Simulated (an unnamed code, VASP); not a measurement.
Two plane-wave programs on Zr4Si3

```xyz
7
Lattice="5.3186 0.0000 0.0000 -2.6593 4.6060 0.0000 0.0000 0.0000 5.1966" Properties=species:S:1:pos:R:3 pbc="T T T"
Zr    0.0000    0.0000    1.3447
Zr    0.0000    0.0000    3.8519
Zr    0.0000    3.0707    2.5983
Zr    2.6593    1.5353    2.5983
Si    2.6593    0.0000    0.0000
Si   -1.3296    2.3030    0.0000
Si    1.3296    2.3030    0.0000
```

Change from the starting cell: species swapped into the Hf4Al3 type (P6/mmm, No. 191).

Alike in both runs: functional PBE; k mesh 4 × 4 × 3; occupations gaussian, width 0.2 eV; no spin polarisation.

The unnamed code relaxed the structure, and its values are those at the end. VASP's run is a single point on that final structure, the one shown.

```csv
,VASP,unnamed code
version,VASP 6.6.1,unnamed code
potentials or method,"VASP PAW PBE potentials, release 64 (Zr_sv, Si), cutoff 500 eV","scalar-relativistic, plane waves, PAW"
valence electrons in the cell,60,60
```

The unnamed code gave:

- gap on the k mesh at the Fermi level (eV): none
- pressure (GPa): 0.1
- rms of the force components (eV/Å): 0.015

Question: Which values does VASP return?

Answer: gap on the k mesh at the Fermi level (eV): none; pressure (GPa): 0.1; rms of the force components (eV/Å): 0.008.

A gap of «none» marks a metal or a gap that the smearing closes. With one functional, cell and mesh, what is left measures potentials, basis and numerics.

The k mesh is coarse, so the values compare programs but aren't converged.

Run times:

|  | unnamed code | VASP |
| --- | --- | --- |
| wall time | 10 s | not given |
| run on | 1 thread | 1 core |
| processor | Intel Xeon Platinum 8488C (Sapphire Rapids) | Intel Xeon 8259CL |
| launch command | `dft run input.yaml --threads 1 --pin off --max-ram 2560MiB --backend cpu --events-out ev --progress --plain --runs-dir out` | `mpirun -np 1 vasp_std > vasp.out` |

Each run was timed once on a host shared with other jobs, which can slow it. The unnamed code's time covers its whole relaxation, of 5 steps. The unnamed code was a development build.
